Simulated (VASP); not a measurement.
# BN (P6_3/mmc) in VASP: further runs

BN is run at these levels: PBE+D3(BJ); tasks: single point, relaxation of shape and atoms at fixed volume.

All numbers are computed with VASP 6.6.1; they aren't measurements. Logs are shortened: lines on timing, memory, paths and dates and some standing lists are left out, and cuts for length are marked.

### 1 The cell of the first run

Symmetry: P6_3/mmc, No. 194, hexagonal system. The conventional cell has a = 2.501 Å, b = 2.501 Å, c = 6.245 Å, α = 90.00°, β = 90.00°, γ = 120.00°. B (site symmetry -6m2) has 3 N at 1.44 Å within 1.9 Å. N (site symmetry -6m2) has 3 B at 1.44 Å within 1.9 Å.

### 2 Single point, PBE+D3(BJ) (8.46 Å³/atom)

Input file INCAR:

```
PREC = Accurate
ENCUT = 600
EDIFF = 1E-6
ISMEAR = 0
SIGMA = 0.02
LREAL = F
LASPH = T
NELM = 120
ALGO = Normal
ISIF = 2
LWAVE = F
LCHARG = F
GGA = PE
IVDW = 12
NBANDS = 16
GGA_COMPAT = F
```

Input file KPOINTS:

```
Automatic mesh
0
Gamma
  12 12 4
```

Input file POSCAR:

```
BN
1.0
    2.5011852749      0.0000000000      0.0000000000
   -1.2505926374      2.1660899876      0.0000000000
    0.0000000000      0.0000000000      6.2447619517
B N
2 2
Direct
    0.3333333333      0.6666666667      0.2500000000
    0.6666666667      0.3333333333      0.7500000000
    0.3333333333      0.6666666667      0.7500000000
    0.6666666667      0.3333333333      0.2500000000
```

Potentials or basis: VASP PAW PBE potentials, release 64 (B, N).

Launch:

```bash
$ cat potpaw_PBE.64/B/POTCAR potpaw_PBE.64/N/POTCAR > POTCAR
$ mpirun -np 1 vasp_std > vasp.out
```

OUTCAR:

```text
PREC = Accurate
   ENCUT = 600
   EDIFF = 1E-6
   ISMEAR = 0
   LREAL = F
   LASPH = T
   NELM = 120
   ISIF = 2
   GGA = PE
   IVDW = 12
 IVDW          = 12

 ion  position               nearest neighbor table
   1  0.333  0.667  0.250-   4 1.44   4 1.44   4 1.44
   2  0.667  0.333  0.750-   3 1.44   3 1.44   3 1.44
   3  0.333  0.667  0.750-   2 1.44   2 1.44   2 1.44
   4  0.667  0.333  0.250-   1 1.44   1 1.44   1 1.44

  LATTYP: Found a hexagonal cell.
 ALAT       =     2.5011852749
 C/A-ratio  =     2.4967210604

  Lattice vectors:

 A1 = (   2.5011852749,   0.0000000000,   0.0000000000)
 A2 = (  -1.2505926374,   2.1660899876,   0.0000000000)
 A3 = (   0.0000000000,   0.0000000000,   6.2447619517)

Analysis of symmetry for initial positions (statically):
=====================================================================
 Subroutine PRICEL returns:
 Original cell was already a primitive cell.

 Routine SETGRP: Setting up the symmetry group for a
 hexagonal supercell.

 Subroutine GETGRP returns: Found 24 space group operations
 (whereof 12 operations were pure point group operations)
 out of a pool of 24 trial point group operations.

The static configuration has the point symmetry D_3d.
 The point group associated with its full space group is D_6h.

Analysis of symmetry for dynamics (positions and initial velocities):
=====================================================================
 Subroutine PRICEL returns:
 Original cell was already a primitive cell.

 Routine SETGRP: Setting up the symmetry group for a
 hexagonal supercell.

 Subroutine GETGRP returns: Found 24 space group operations
 (whereof 12 operations were pure point group operations)
 out of a pool of 24 trial point group operations.

The dynamic configuration has the point symmetry D_3d.
 The point group associated with its full space group is D_6h.

 Subroutine INISYM returns: Found 24 space group operations
 (whereof 12 operations are pure point group operations),
 and found     1 'primitive' translations

----------------------------------------------------------------------------------------

                                     Primitive cell

  volume of cell :      33.8328

  direct lattice vectors                    reciprocal lattice vectors
     2.501185275  0.000000000  0.000000000     0.399810446  0.230830669  0.000000000
    -1.250592637  2.166089988  0.000000000     0.000000000  0.461661337  0.000000000
     0.000000000  0.000000000  6.244761952     0.000000000  0.000000000  0.160134207

  length of vectors
     2.501185275  2.501185275  6.244761952     0.461661337  0.461661337  0.160134207

  position of ions in fractional coordinates (direct lattice)
     0.333333333  0.666666667  0.250000000
     0.666666667  0.333333333  0.750000000
     0.333333333  0.666666667  0.750000000
     0.666666667  0.333333333  0.250000000

  ion indices of the primitive-cell ions
   primitive index   ion index
                 1           1
                 2           2
                 3           3
                 4           4

----------------------------------------------------------------------------------------

 KPOINTS: Automatic mesh

Automatic generation of k-mesh.
 Grid dimensions read from file:
 generate k-points for:   12   12    4

 Generating k-lattice:

  Cartesian coordinates                     Fractional coordinates (reciprocal lattice)
     0.033317537  0.019235889  0.000000000     0.083333333  0.000000000  0.000000000
     0.000000000  0.038471778  0.000000000     0.000000000  0.083333333  0.000000000
     0.000000000  0.000000000  0.040033552     0.000000000  0.000000000  0.250000000

  Length of vectors
     0.038471778  0.038471778  0.040033552

  Shift w.r.t. Gamma in fractional coordinates (k-lattice)
     0.000000000  0.000000000  0.000000000

 Subroutine IBZKPT returns following result:
 ===========================================

 Found     57 irreducible k-points:

 Following reciprocal coordinates:
            Coordinates               Weight
  0.000000  0.000000  0.000000      1.000000
  0.083333  0.000000  0.000000      6.000000
  0.166667 -0.000000  0.000000      6.000000
  0.250000 -0.000000  0.000000      6.000000
  0.333333 -0.000000  0.000000      6.000000
  0.416667 -0.000000  0.000000      6.000000
[... 16 lines left out ...]
  0.250000 -0.000000  0.250000     12.000000
  0.333333 -0.000000  0.250000     12.000000
 [... further k-points ...]
   k-points           NKPTS =     57   k-points in BZ     NKDIM =     57   number of bands    NBANDS=     16
   number of dos      NEDOS =    301   number of ions     NIONS =      4
   total plane-waves  NPLWV =  20000
   dimension x,y,z NGX =    20 NGY =   20 NGZ =   50
   dimension x,y,z NGXF=    40 NGYF=   40 NGZF=  100
   ions per type =               2   2
   NGX,Y,Z   is equivalent  to a cutoff of  13.29, 13.29, 13.31 a.u.
   NGXF,Y,Z  is equivalent  to a cutoff of  26.59, 26.59, 26.62 a.u.
 SYSTEM =  unknown system
   PREC   = accura    normal or accurate (medium, high low for compatibility)
   ISTART =      0    job   : 0-new  1-cont  2-samecut
   ICHARG =      2    charge: 1-file 2-atom 10-const
   ISPIN  =      1    spin polarized calculation?
   LNONCOLLINEAR =      F non collinear calculations
   LSORBIT =      F    spin-orbit coupling
   LASPH  =      T    aspherical Exc in radial PAW
   ENCUT  =  600.0 eV  44.10 Ry    6.64 a.u.   5.00  5.00 12.47*2*pi/ulx,y,z
   NELM   =    120;   NELMIN=  2; NELMDL= -5     # of ELM steps
   EDIFF  = 0.1E-05   stopping-criterion for ELM
   LREAL  =      F    real-space projection
   EDIFFG = 0.1E-04   stopping-criterion for IOM
   NSW    =      0    number of steps for IOM
   IBRION =     -1    ionic relax: 0-MD 1-quasi-New 2-CG
   NFREE  =      0    steps in history (QN), initial steepest desc. (CG)
   ISIF   =      2    stress and relaxation
   ISYM   =      2    0-nonsym 1-usesym 2-fastsym
   POTIM  = 0.5000    time-step for ionic-motion
   TEBEG  =    0.0;   TEEND  =   0.0 temperature during run
   PSTRESS=    0.0 pullay stress
   NELECT =      16.0000    total number of electrons
   NUPDOWN=      -1.0000    fix difference up-down
   EMIN   =  10.00;   EMAX   =-10.00  energy-range for DOS
   EFERMI =   0.00;   METHOD = LEGACY
   ISMEAR =     0;   SIGMA  =   0.02  broadening in eV -4-tet -1-fermi 0-gaus
   EFERMI_NEDOS =   21; number of points for ismear=-14 and -15
   IALGO  =     38    algorithm
   IMIX   =      4    mixing-type and parameters
     AMIX     =   0.40;   BMIX     =  1.00
     AMIX_MAG =   1.60;   BMIX_MAG =  1.00
  volume/ion in A,a.u.               =       8.46        57.08
  Fermi-wavevector in a.u.,A,eV,Ry     =   1.275466  2.410280 22.134127  1.626812
  Thomas-Fermi vector in A             =   2.408176
   LORBIT       =      0    0 simple, 1 ext, 2 COOP (PROOUT), +10 PAW based schemes
   GGA     = PE    functional components
   LHFCALC =     F    Hartree Fock is set to
   AEXX    =    0.0000 exact exchange contribution
   IVDW    =    12    specifies the selected vdW correction
   LEPSILON=     F    determine dielectric tensor
   LRPA    =     F    only Hartree local field effects (RPA)
 non-spin polarized calculation
 Gauss-broadening in eV      SIGMA  =   0.02
  energy-cutoff  :      600.00
  volume of cell :       33.83
 maximum number of plane-waves:      1155
 NGX is ok and might be reduce to    20

 number of electron      16.0000000 magnetization

 Free energy of the ion-electron system (eV)
  ---------------------------------------------------
  ext. energy  EPLUGINS =         0.00000000
  ---------------------------------------------------
  free energy    TOTEN  =       -35.10022242 eV

  energy without entropy =      -35.10022242  energy(sigma->0) =      -35.10022242

 E-fermi :   3.0538     XC(G=0): -10.4836

 val. band max:        2.8603603016   @ k =   0.3333   0.2500   0.0000
 cond. band min:       7.0058144181   @ k =   0.5000  -0.0000   0.0000
 fundamental gap:      4.1454541165
 Fermi energy:         3.0537544331

 k-point     1 :       0.0000    0.0000    0.0000
  band No.  band energies     occupation
      1     -15.1014      2.00000
      2     -14.6394      2.00000
      3      -3.7272      2.00000
      4      -0.8981      2.00000
      5       1.4669      2.00000
      6       1.4669      2.00000
[... 8 lines left out ...]
     15      15.3568      0.00000
     16      15.8967      0.00000

 k-point     2 :       0.0833    0.0000    0.0000
  band No.  band energies     occupation
      1     -14.9640      2.00000
      2     -14.5088      2.00000
      3      -3.5393      2.00000
      4      -0.7338      2.00000
      5       0.9054      2.00000
      6       0.9719      2.00000
[... 8 lines left out ...]
     15      15.3611      0.00000
     16      15.8255      0.00000

 k-point     3 :       0.1667   -0.0000    0.0000
  band No.  band energies     occupation
      1     -14.5588      2.00000
      2     -14.1243      2.00000
      3      -2.9814      2.00000
      4      -0.5193      2.00000
      5      -0.4362      2.00000
      6      -0.2519      2.00000
[... 8 lines left out ...]
     15      16.7391      0.00000
     16      16.9345      0.00000

 k-point     4 :       0.2500   -0.0000    0.0000
  band No.  band energies     occupation
      1     -13.9119      2.00000
      2     -13.5144      2.00000
      3      -2.3290      2.00000
      4      -2.2135      2.00000
      5      -2.0780      2.00000
      6      -0.1746      2.00000
[... 8 lines left out ...]
     15      18.8438      0.00000
     16      19.0154      0.00000
[... 324 lines left out ...]
 k-point    22 :       0.1667   -0.0000    0.2500
  band No.  band energies     occupation
      1     -14.4998      2.00000
      2     -14.1930      2.00000
      3      -2.6575      2.00000
      4      -0.8135      2.00000
      5      -0.4977      2.00000
      6      -0.3864      2.00000
[... 8 lines left out ...]
     15      16.5819      0.00000
     16      16.7107      0.00000

 k-point    23 :       0.2500   -0.0000    0.2500
  band No.  band energies     occupation
      1     -13.8575      2.00000
      2     -13.5768      2.00000
      3      -2.3485      2.00000
      4      -2.2426      2.00000
      5      -1.7223      2.00000
      6      -0.1602      2.00000
[... 8 lines left out ...]
     15      18.8659      0.00000
     16      18.9870      0.00000

 k-point    24 :       0.3333   -0.0000    0.2500
  band No.  band energies     occupation
      1     -13.0417      2.00000
      2     -12.8041      2.00000
      3      -4.1165      2.00000
      4      -4.0136      2.00000
      5      -0.7921      2.00000
      6      -0.7162      2.00000
[... 8 lines left out ...]
     15      19.9910      0.00000
     16      21.4084      0.00000

 [... further k-points ...]

------------------------ aborting loop because EDIFF is reached ----------------------------------------

 Edisp (eV)   -0.60934

 E8    (eV) :    -0.1797

  FORCE on cell =-STRESS in cart. coord.  units (eV):
  Direction    XX          YY          ZZ          XY          YZ          ZX
  --------------------------------------------------------------------------------------
  -------------------------------------------------------------------------------------
  Total       0.48818     0.48818     0.43894     0.00000     0.00000     0.00000
  in kB      23.11831    23.11831    20.78631     0.00000     0.00000     0.00000
  external pressure =       22.34 kB  Pullay stress =        0.00 kB

 VOLUME and BASIS-vectors are now :
 -----------------------------------------------------------------------------
  energy-cutoff  :      600.00
  volume of cell :       33.83
      direct lattice vectors                 reciprocal lattice vectors
     2.501185275  0.000000000  0.000000000     0.399810446  0.230830669  0.000000000
    -1.250592637  2.166089988  0.000000000     0.000000000  0.461661337  0.000000000
     0.000000000  0.000000000  6.244761952     0.000000000  0.000000000  0.160134207

 POSITION                                       TOTAL-FORCE (eV/Angst)
 -----------------------------------------------------------------------------------
     -0.00000      1.44406      1.56119         0.000000     -0.000000      0.000000
      1.25059      0.72203      4.68357        -0.000000      0.000000      0.000000
     -0.00000      1.44406      4.68357         0.000000      0.000000      0.000000
      1.25059      0.72203      1.56119         0.000000     -0.000000      0.000000
 -----------------------------------------------------------------------------------
    total drift:                               -0.000000      0.000000      0.000000

  FREE ENERGIE OF THE ION-ELECTRON SYSTEM (eV)
  ---------------------------------------------------
  free  energy   TOTEN  =       -35.7095586414 eV

  energy  without entropy=      -35.7095586414  energy(sigma->0) =      -35.70955864
```

It took 59 s on 1 thread of Intel Xeon 8481C, shared host; peak memory 0.18 GiB.

Results:

| Quantity | Value |
| --- | --- |
| Free energy | -35.7096 eV |
| Pressure | 2.2 GPa |
| Band gap on the k mesh | 4.15 eV (least direct gap 4.49 eV) |
| Dispersion energy per atom | -0.152 eV |

Stress tensor (GPa, compression positive):
```
2.31 0.00 0.00
0.00 2.31 0.00
0.00 0.00 2.08
```

A k mesh can miss the band edges.

### 3 Relaxation of shape and atoms at fixed volume, PBE+D3(BJ) (8.19 Å³/atom)

This run uses another cell than the first one, of 8.19 Å³/atom.

Input file INCAR:

```
  PREC = Accurate
  ENCUT = 600
  EDIFF = 1E-7
  ISMEAR = 0
  SIGMA = 0.02
  LREAL = False
  LASPH = True
  NELM = 120
  ALGO = Normal
  ISIF = 4
  LWAVE = False
  LCHARG = False
  GGA = PE
  IVDW = 12
  IBRION = 2
  NSW = 50
  EDIFFG = -0.01
  GGA_COMPAT = False
  NELMIN = 4
```

Input file KPOINTS:

```
regular mesh
0
Gamma
  12 12 4
```

Input file POSCAR:

```
BN
1.0
    2.4742887250      0.0000000000      0.0000000000
   -1.2371443625      2.1427968921      0.0000000000
    0.0000000000      0.0000000000      6.1776087692
B N
2 2
Direct
    0.3333333333      0.6666666667      0.2500000000
    0.6666666667      0.3333333333      0.7500000000
    0.3333333333      0.6666666667      0.7500000000
    0.6666666667      0.3333333333      0.2500000000
```

Potentials or basis: VASP PAW PBE potentials, release 64 (B, N).

Launch:

```bash
$ cat potpaw_PBE.64/B/POTCAR potpaw_PBE.64/N/POTCAR > POTCAR
$ mpirun -np 1 vasp_std > vasp.out
```

Wall time 51 s (1 thread of Intel Xeon 8481C, shared host); peak memory 0.17 GiB.

It converged, with:

* Free energy: -35.6872 eV
* Energy gained by relaxing: 6.3 meV/atom
* Ionic steps: 3
* Pressure after relaxing: 3.9 GPa
* Band gap on the k mesh: 4.11 eV (least direct gap 4.41 eV)
* Dispersion energy per atom: -0.158 eV

Step by step:
| step | energy change (eV) | largest force (eV/Å) | pressure (GPa) | volume (Å³) |
| --- | --- | --- | --- | --- |
| 1 | 0.0000 | 0.0000 | 11.34 | 32.75 |
| 2 | -0.0248 | 0.0000 | 3.04 | 32.75 |
| 3 | -0.0251 | 0.0000 | 3.88 | 32.75 |

Final structure:
```
CELL_PARAMETERS angstrom
2.49812 0.00000 0.00000
-1.24906 2.16343 0.00000
0.00000 0.00000 6.06033
ATOMIC_POSITIONS crystal
B 0.33333 0.66667 0.25000
B 0.66667 0.33333 0.75000
N 0.33333 0.66667 0.75000
N 0.66667 0.33333 0.25000
```

Levels at points of the mesh, in eV from the valence-band top:
| k point | band 6 | band 7 | band 8 | band 9 | band 10 | band 11 |
| --- | --- | --- | --- | --- | --- | --- |
| (0.00, 0.00, 0.00) | -1.42 | -1.33 | -1.33 | 5.88 | 11.31 | 11.46 |
| (0.50, 0.00, 0.00) | -4.12 | -1.88 | -0.30 | 4.11 | 6.08 | 9.65 |
| (0.00, 0.00, 0.50) | -1.38 | -1.38 | -1.38 | 8.75 | 8.75 | 11.58 |
| (0.50, 0.00, 0.50) | -4.20 | -1.02 | -1.02 | 4.65 | 4.65 | 9.98 |

A k mesh can miss the band edges.
